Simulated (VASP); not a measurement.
The system is SiO2.

```
CELL_PARAMETERS angstrom
4.16670 0.00000 0.00000
0.00000 4.16670 0.00000
0.00000 0.00000 2.66450
ATOMIC_POSITIONS crystal
Si 0.00000 0.00000 0.00000
Si 0.50000 0.50000 0.50000
O 0.30526 0.30526 0.00000
O 0.19474 0.80526 0.50000
O 0.69474 0.69474 0.00000
O 0.80526 0.19474 0.50000
```

Base run:

| Property | Result |
| --- | --- |
| Program | VASP 6.6.1 |
| Functional | r2SCAN |
| Potentials or basis | VASP PAW PBE potentials, release 64 (Si, O) |
| Cutoff | 580 eV |
| k mesh | 7 × 7 × 11 |
| Occupations | fermi-dirac, width 0.02 eV |
| Spin | no spin polarisation |

Its results: band gap on the k mesh 6.66 eV; pressure 3.1 GPa; largest force 0.059 eV/Å.

The run is repeated on the same cell with these changes: functional from r2SCAN to LDA; potentials or basis from VASP PAW PBE potentials, release 64 (Si, O) to VASP PAW LDA potentials, release 64 (Si, O); cutoff from 580 eV to 520 eV. What comes out?

Band gap on the k mesh 5.69 eV; pressure -1.3 GPa; largest force 0.080 eV/Å.

Caveats: the cell stands under pressure (at least some runs); the PAW data sets were made with another functional, which shifts forces and pressure a little (at least some runs).

A k mesh can miss the band edges.

Of two timed runs behind this (inputs of 6 atoms), the shorter took 81 s of wall time and the longer 8.6 min, on one MPI rank of Intel Xeon 8481C. Launch command: `mpirun -np 1 vasp_std > vasp.out`. The hosts were shared, so the times are rough.
